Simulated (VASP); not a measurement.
# Li2O (I4/mmm) in VASP: further runs

Li2O is run at these levels: r2SCAN; tasks: single point.

All numbers are computed with VASP 6.6.1; they aren't measurements. Logs are shortened: lines on timing, memory, paths and dates and some standing lists are left out, and cuts for length are marked.

### Step 1. The cell of the first run

Symmetry: I4/mmm, No. 139, tetragonal system. The conventional cell has a = 3.168 Å, b = 3.168 Å, c = 4.758 Å, α = 90.00°, β = 90.00°, γ = 90.00°. Li (site symmetry -4m2) has 4 O at 1.98 Å and 6 Li at 2.24 to 2.38 Å within 2.6 Å. Within 2.6 Å of O (site symmetry 4/mmm) lie 8 Li at 1.98 Å.

### Step 2. Single point, r2SCAN (strain -0.030 along x and y, +0.030 along z)

POSCAR reads:

```
Li2O
1.0
    0.0000000000      2.2402150000      2.3787850000
    2.2402150000      0.0000000000      2.3787850000
    2.2402150000      2.2402150000      0.0000000000
Li O
2 1
Direct
    0.2500000000      0.2500000000      0.2500000000
    0.7500000000      0.7500000000      0.7500000000
    0.0000000000      0.0000000000      0.0000000000
```

INCAR.step1 reads:

```
PREC = Accurate
ENCUT = 520
ISMEAR = 0
SIGMA = 0.05
LREAL = F
LASPH = T
NELM = 60
NBANDS = 13
GGA = PE
ALGO = Normal
EDIFF = 1E-4
LWAVE = T
LCHARG = F
```

INCAR.step2 reads:

```
PREC = Accurate
ENCUT = 520
EDIFF = 1E-6
ISMEAR = 0
SIGMA = 0.05
LREAL = F
LASPH = T
NELM = 60
ALGO = Normal
ISIF = 2
LWAVE = F
LCHARG = T
METAGGA = R2SCAN
LMIXTAU = T
LELF = T
LVHAR = T
NBANDS = 13
ISTART = 1
```

KPOINTS reads:

```
regular mesh
0
Gamma
  8 8 8
```

Potentials or basis: VASP PAW PBE potentials, release 64 (Li_sv, O).

The run is started by

```
> cat potpaw_PBE.64/Li_sv/POTCAR potpaw_PBE.64/O/POTCAR > POTCAR
> cp INCAR.step1 INCAR
> mpirun -np 1 vasp_std > vasp.out
> cp INCAR.step2 INCAR
> mpirun -np 1 vasp_std > vasp.out
```

OUTCAR:

```text
PREC = Accurate
   ENCUT = 520
   EDIFF = 1E-6
   ISMEAR = 0
   LREAL = F
   LASPH = T
   NELM = 60
   ISIF = 2
   METAGGA = R2SCAN
   ISTART = 1

 ion  position               nearest neighbor table
   1  0.250  0.250  0.250-   3 1.98   3 1.98   3 1.98   3 1.98   2 2.24   2 2.24   2 2.24   2 2.24
                             2 2.38   2 2.38
   2  0.750  0.750  0.750-   3 1.98   3 1.98   3 1.98   3 1.98   1 2.24   1 2.24   1 2.24   1 2.24
                             1 2.38   1 2.38
   3  0.000  0.000  0.000-   2 1.98   2 1.98   1 1.98   1 1.98   2 1.98   1 1.98   2 1.98   1 1.98

  LATTYP: Found a body centered tetragonal cell.
 ALAT       =     3.1681424356
 C/A-ratio  =     1.5016906899

  Lattice vectors:

 A1 = (  -2.2402150000,   0.0000000000,   2.3787850000)
 A2 = (   2.2402150000,   0.0000000000,   2.3787850000)
 A3 = (   0.0000000000,   2.2402150000,  -2.3787850000)

Analysis of symmetry for initial positions (statically):
=====================================================================
 Subroutine PRICEL returns:
 Original cell was already a primitive cell.

 Routine SETGRP: Setting up the symmetry group for a
 body centered tetragonal supercell.

 Subroutine GETGRP returns: Found 16 space group operations
 (whereof 16 operations were pure point group operations)
 out of a pool of 16 trial point group operations.

The static configuration has the point symmetry D_4h.

Analysis of symmetry for dynamics (positions and initial velocities):
=====================================================================
 Subroutine PRICEL returns:
 Original cell was already a primitive cell.

 Routine SETGRP: Setting up the symmetry group for a
 body centered tetragonal supercell.

 Subroutine GETGRP returns: Found 16 space group operations
 (whereof 16 operations were pure point group operations)
 out of a pool of 16 trial point group operations.

The dynamic configuration has the point symmetry D_4h.

 Subroutine INISYM returns: Found 16 space group operations
 (whereof 16 operations are pure point group operations),
 and found     1 'primitive' translations

----------------------------------------------------------------------------------------

                                     Primitive cell

  volume of cell :      23.8762

  direct lattice vectors                    reciprocal lattice vectors
     0.000000000  2.240215000  2.378785000    -0.223192863  0.223192863  0.210191337
     2.240215000  0.000000000  2.378785000     0.223192863 -0.223192863  0.210191337
     2.240215000  2.240215000  0.000000000     0.223192863  0.223192863 -0.210191337

  length of vectors
     3.267595649  3.267595649  3.168142436     0.379223558  0.379223558  0.379223558

  position of ions in fractional coordinates (direct lattice)
     0.250000000  0.250000000  0.250000000
     0.750000000  0.750000000  0.750000000
     0.000000000  0.000000000  0.000000000

  ion indices of the primitive-cell ions
   primitive index   ion index
                 1           1
                 2           2
                 3           3

----------------------------------------------------------------------------------------

 KPOINTS: regular mesh

Automatic generation of k-mesh.
 Grid dimensions read from file:
 generate k-points for:    8    8    8

 Generating k-lattice:

  Cartesian coordinates                     Fractional coordinates (reciprocal lattice)
    -0.027899108  0.027899108  0.026273917     0.125000000  0.000000000  0.000000000
     0.027899108 -0.027899108  0.026273917     0.000000000  0.125000000  0.000000000
     0.027899108  0.027899108 -0.026273917     0.000000000  0.000000000  0.125000000

  Length of vectors
     0.047402945  0.047402945  0.047402945

  Shift w.r.t. Gamma in fractional coordinates (k-lattice)
     0.000000000  0.000000000  0.000000000

 Subroutine IBZKPT returns following result:
 ===========================================

 Found     59 irreducible k-points:

 Following reciprocal coordinates:
            Coordinates               Weight
  0.000000  0.000000  0.000000      1.000000
  0.125000  0.000000  0.000000      8.000000
  0.250000  0.000000  0.000000      8.000000
  0.375000  0.000000  0.000000      8.000000
  0.500000  0.000000  0.000000      4.000000
  0.125000  0.125000  0.000000      2.000000
[... 16 lines left out ...]
  0.250000  0.000000  0.125000     16.000000
  0.375000  0.000000  0.125000     16.000000
 [... further k-points ...]
   k-points           NKPTS =     59   k-points in BZ     NKDIM =     59   number of bands    NBANDS=     13
   number of dos      NEDOS =    301   number of ions     NIONS =      3
   total plane-waves  NPLWV =  13824
   dimension x,y,z NGX =    24 NGY =   24 NGZ =   24
   dimension x,y,z NGXF=    48 NGYF=   48 NGZF=   48
   ions per type =               2   1
   NGX,Y,Z   is equivalent  to a cutoff of  12.21, 12.21, 12.59 a.u.
   NGXF,Y,Z  is equivalent  to a cutoff of  24.42, 24.42, 25.19 a.u.
 SYSTEM =  unknown system
   PREC   = accura    normal or accurate (medium, high low for compatibility)
   ISTART =      1    job   : 0-new  1-cont  2-samecut
   ICHARG =      0    charge: 1-file 2-atom 10-const
   ISPIN  =      1    spin polarized calculation?
   LNONCOLLINEAR =      F non collinear calculations
   LSORBIT =      F    spin-orbit coupling
   LASPH  =      T    aspherical Exc in radial PAW
   ENCUT  =  520.0 eV  38.22 Ry    6.18 a.u.   6.08  6.08  5.89*2*pi/ulx,y,z
   NELM   =     60;   NELMIN=  2; NELMDL=  0     # of ELM steps
   EDIFF  = 0.1E-05   stopping-criterion for ELM
   LREAL  =      F    real-space projection
   EDIFFG = 0.1E-04   stopping-criterion for IOM
   NSW    =      0    number of steps for IOM
   IBRION =     -1    ionic relax: 0-MD 1-quasi-New 2-CG
   NFREE  =      0    steps in history (QN), initial steepest desc. (CG)
   ISIF   =      2    stress and relaxation
   ISYM   =      2    0-nonsym 1-usesym 2-fastsym
   POTIM  = 0.5000    time-step for ionic-motion
   TEBEG  =    0.0;   TEEND  =   0.0 temperature during run
   PSTRESS=    0.0 pullay stress
   NELECT =      12.0000    total number of electrons
   NUPDOWN=      -1.0000    fix difference up-down
   EMIN   =  10.00;   EMAX   =-10.00  energy-range for DOS
   EFERMI =   0.00;   METHOD = LEGACY
   ISMEAR =     0;   SIGMA  =   0.05  broadening in eV -4-tet -1-fermi 0-gaus
   EFERMI_NEDOS =   21; number of points for ismear=-14 and -15
   IALGO  =     38    algorithm
   IMIX   =      4    mixing-type and parameters
     AMIX     =   0.40;   BMIX     =  1.00
     AMIX_MAG =   1.60;   BMIX_MAG =  1.00
  volume/ion in A,a.u.               =       7.96        53.71
  Fermi-wavevector in a.u.,A,eV,Ry     =   1.301609  2.459683 23.050783  1.694185
  Thomas-Fermi vector in A             =   2.432731
   LORBIT       =      0    0 simple, 1 ext, 2 COOP (PROOUT), +10 PAW based schemes
   METAGGA = R2SCAN    functional components
   LHFCALC =     F    Hartree Fock is set to
   AEXX    =    0.0000 exact exchange contribution
   IVDW    =     0    specifies the selected vdW correction
   LEPSILON=     F    determine dielectric tensor
   LRPA    =     F    only Hartree local field effects (RPA)
 non-spin polarized calculation
 Gauss-broadening in eV      SIGMA  =   0.05
  energy-cutoff  :      520.00
  volume of cell :       23.88
 maximum number of plane-waves:       660
   NGX = 13   NGY = 13   NGZ = 11

 number of electron      11.9999998 magnetization

 Free energy of the ion-electron system (eV)
  ---------------------------------------------------
  ext. energy  EPLUGINS =         0.00000000
  ---------------------------------------------------
  free energy    TOTEN  =       -16.79238787 eV

  energy without entropy =      -16.79238787  energy(sigma->0) =      -16.79238787

 E-fermi :   1.3972     XC(G=0): -10.4178

 val. band max:        1.1962339122   @ k =   0.0000   0.0000   0.0000
 cond. band min:       6.7821963122   @ k =   0.5000   0.0000   0.5000
 fundamental gap:      5.5859624000
 Fermi energy:         1.3971843438

 k-point     1 :       0.0000    0.0000    0.0000
  band No.  band energies     occupation
      1     -43.1867      2.00000
      2     -42.8266      2.00000
      3     -15.2977      2.00000
      4       0.9838      2.00000
      5       1.1962      2.00000
      6       1.1962      2.00000
      7       7.4911      0.00000
      8      14.2347      0.00000
      9      14.2348      0.00000
     10      14.8291      0.00000
     11      20.3088      0.00000
     12      22.4117      0.00000
     13      22.4118      0.00000

 k-point     2 :       0.1250    0.0000    0.0000
  band No.  band energies     occupation
      1     -43.1706      2.00000
      2     -42.8383      2.00000
      3     -15.2700      2.00000
      4       0.6102      2.00000
      5       0.9777      2.00000
      6       1.1380      2.00000
      7       7.8959      0.00000
      8      14.2262      0.00000
      9      14.5101      0.00000
     10      15.0028      0.00000
     11      19.3992      0.00000
     12      20.8009      0.00000
     13      22.4205      0.00000

 k-point     3 :       0.2500    0.0000    0.0000
  band No.  band energies     occupation
      1     -43.1260      2.00000
      2     -42.8722      2.00000
      3     -15.1998      2.00000
      4      -0.4227      2.00000
      5       0.7582      2.00000
      6       1.0056      2.00000
      7       8.8973      0.00000
      8      13.9272      0.00000
      9      14.9662      0.00000
     10      15.0104      0.00000
     11      19.1117      0.00000
     12      19.6529      0.00000
     13      23.7785      0.00000
[... 305 lines left out ...]
 k-point    23 :       0.2500    0.0000    0.1250
  band No.  band energies     occupation
      1     -43.1278      2.00000
      2     -42.8705      2.00000
      3     -15.1969      2.00000
      4      -0.0865      2.00000
      5       0.5752      2.00000
      6       0.8691      2.00000
      7       8.5511      0.00000
      8      14.1193      0.00000
      9      15.1083      0.00000
     10      15.4290      0.00000
     11      17.6730      0.00000
     12      21.6817      0.00000
     13      24.1051      0.00000

 k-point    24 :       0.3750    0.0000    0.1250
  band No.  band energies     occupation
      1     -43.0719      2.00000
      2     -42.9156      2.00000
      3     -15.1236      2.00000
      4      -1.0218      2.00000
      5       0.3946      2.00000
      6       0.7582      2.00000
      7       9.4675      0.00000
      8      13.6087      0.00000
      9      14.7353      0.00000
     10      15.7348      0.00000
     11      18.3359      0.00000
     12      21.6456      0.00000
     13      25.0522      0.00000

 [... further k-points ...]
[... 5 lines left out ...]
  --------------------------------------------------------------------------------------
  -------------------------------------------------------------------------------------
  Total        0.6094464      0.6094464     -1.1949197      0.0000000      0.0000000      0.0000000
  in kB       40.8960670     40.8960670    -80.1834473      0.0000000      0.0000000      0.0000000
  external PRESSURE =       0.5362289 kB  Pullay stress =       0.0000000 kB

 VOLUME and BASIS-vectors are now :
 -----------------------------------------------------------------------------
  energy-cutoff  :      520.00
  volume of cell :       23.88
      direct lattice vectors                 reciprocal lattice vectors
     0.000000000  2.240215000  2.378785000    -0.223192863  0.223192863  0.210191337
     2.240215000  0.000000000  2.378785000     0.223192863 -0.223192863  0.210191337
     2.240215000  2.240215000  0.000000000     0.223192863  0.223192863 -0.210191337

 POSITION                                       TOTAL-FORCE (eV/Angst)
 -----------------------------------------------------------------------------------
      1.12011      1.12011      1.18939        -0.000000     -0.000000      0.000000
      3.36032      3.36032      3.56818         0.000000      0.000000      0.000000
      0.00000      0.00000      0.00000         0.000000      0.000000      0.000000
 -----------------------------------------------------------------------------------
    total drift:                               -0.000000      0.000000      0.000000

  FREE ENERGIE OF THE ION-ELECTRON SYSTEM (eV)
  ---------------------------------------------------
  free  energy   TOTEN  =       -16.7923878714 eV

  energy  without entropy=      -16.7923878714  energy(sigma->0) =      -16.79238787
```

It took 31 s on 1 thread of Intel Xeon Platinum 8488C (Sapphire Rapids), shared host; peak memory 0.14 GiB.

Results:

- Free energy: -16.7924 eV
- Band gap on the k mesh: 5.59 eV, indirect (least direct gap 6.29 eV)

Levels at points of the mesh, in eV from the valence-band top:
```tsv
k point	band 2	band 3	band 4	band 5	band 6	band 7	band 8	band 9	band 10	band 11
(0.00, 0.00, 0.00)	-44.02	-16.49	-0.21	0.00	0.00	6.29	13.04	13.04	13.63	19.11
(0.50, 0.00, 0.00)	-44.19	-16.29	-2.86	-0.70	-0.36	10.23	10.99	12.88	13.60	19.53
(0.50, 0.50, 0.00)	-44.09	-16.33	-1.75	-1.28	-1.28	5.80	15.15	15.15	15.67	17.65
(0.50, 0.00, 0.50)	-44.14	-16.21	-1.62	-1.60	-1.59	5.59	14.18	15.60	16.80	17.30
```

Caveat: the cell differs from its parent crystal (strain -0.030 along x and y, +0.030 along z); the cutoff is under 1.25 times the usual one of these potentials, so pressure, stress and relaxed cells hold a basis-set (Pulay) error; the PAW data sets were made with another functional, which shifts forces and pressure a little.

### Step 3. Single point, r2SCAN (strain +0.015 along x and y, -0.015 along z)

POSCAR reads:

```
Li2O
1.0
    0.0000000000      2.3441425000      2.2748575000
    2.3441425000      0.0000000000      2.2748575000
    2.3441425000      2.3441425000      0.0000000000
Li O
2 1
Direct
    0.2500000000      0.2500000000      0.2500000000
    0.7500000000      0.7500000000      0.7500000000
    0.0000000000      0.0000000000      0.0000000000
```

INCAR.step1 reads:

```
SYSTEM = Li2O
PREC = Accurate
ENCUT = 520
ISMEAR = 0
SIGMA = 0.05
LREAL = .False.
LASPH = .True.
NELM = 80
NBANDS = 13
GGA = PE
ALGO = Normal
EDIFF = 1E-4
LWAVE = .True.
LCHARG = .False.
```

INCAR.step2 reads:

```
SYSTEM = Li2O
PREC = Accurate
ENCUT = 520
EDIFF = 1E-6
ISMEAR = 0
SIGMA = 0.05
LREAL = .False.
LASPH = .True.
NELM = 80
ALGO = Normal
ISIF = 2
LWAVE = .False.
LCHARG = .False.
METAGGA = R2SCAN
LMIXTAU = .True.
NBANDS = 13
ISTART = 1
```

KPOINTS reads:

```
Automatic mesh
0
Gamma
  8 8 8
  0 0 0
```

Potentials or basis: VASP PAW PBE potentials, release 64 (Li_sv, O).

The run is started by

```
> cat potpaw_PBE.64/Li_sv/POTCAR potpaw_PBE.64/O/POTCAR > POTCAR
> cp INCAR.step1 INCAR
> mpirun -np 1 vasp_std > vasp.out
> cp INCAR.step2 INCAR
> mpirun -np 1 vasp_std > vasp.out
```

It took 42 s on 1 thread of Intel Xeon Platinum 8488C (Sapphire Rapids), shared host; peak memory 0.15 GiB.

Results (log left out):

```
Free energy            : -16.8120 eV
Band gap on the k mesh : 5.52 eV, indirect (least direct gap 5.91 eV)
```

Levels at points of the mesh, in eV from the valence-band top:
```tsv
k point	band 3	band 4	band 5	band 6	band 7	band 8	band 9	band 10
(0.00, 0.00, 0.00)	-16.41	-0.09	-0.09	0.00	5.91	12.75	13.05	13.05
(0.50, 0.00, 0.00)	-16.21	-2.75	-0.57	-0.42	9.92	10.60	12.70	13.15
(0.50, 0.50, 0.00)	-16.13	-1.56	-1.52	-1.52	5.52	14.44	14.44	16.11
(0.50, 0.00, 0.50)	-16.18	-1.64	-1.36	-1.35	5.61	14.25	14.92	15.56
```

Caveat: the cell differs from its parent crystal (strain +0.015 along x and y, -0.015 along z); the cutoff is under 1.25 times the usual one of these potentials, so pressure, stress and relaxed cells hold a basis-set (Pulay) error; the PAW data sets were made with another functional, which shifts forces and pressure a little. A k mesh can miss the band edges.
